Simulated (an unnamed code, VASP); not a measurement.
## NaF in VASP and in the unnamed code

```xyz
2
Lattice="0.0000 2.4053 2.4053 2.4053 0.0000 2.4053 2.4053 2.4053 0.0000" Properties=species:S:1:pos:R:3 pbc="T T T"
Na    0.0000    0.0000    0.0000
F     2.4053    2.4053    2.4053
```

Alike in both runs: task single point; functional r2SCAN; k mesh 8 × 8 × 8; occupations gaussian, width 0.02 eV; no spin polarisation.

|  | VASP | unnamed code |
| --- | --- | --- |
| version | VASP 6.6.1 | unnamed code |
| potentials or method | VASP PAW PBE potentials, release 64 (Na_pv, F) | scalar-relativistic, plane waves, PAW |
| plane-wave cutoff (eV) | 520 | 500 |
| valence electrons in the cell | 14 | 16 |

|  | VASP | unnamed code | unnamed code less VASP |
| --- | --- | --- | --- |
| gap on the k mesh at the Fermi level (eV) | 6.58 | 6.55 | -0.035 |
| least direct gap on the mesh (eV) | 6.58 | 6.55 | -0.035 |
| pressure (GPa) | -6.1 | -5.4 | +0.62 |

VASP's potentials were made for PBE, not for r2SCAN. The functional is the same, so the differences come from potentials, cutoffs and numerics. VASP's potentials hold 14 valence electrons a cell and the unnamed code's 16, so a difference there can come from the potentials and not from the codes.

How long it took:

- unnamed code: 4.4 s of wall time on 1 thread (processor not recorded), started by `dft run input.yaml --threads 1 --pin off --max-ram 1331MiB --backend cpu --events-out ev --progress --plain --runs-dir out`.

Each time is that of a single run on a shared host, so it is rough. A run may also have computed things that aren't shown. The unnamed code was a development build.
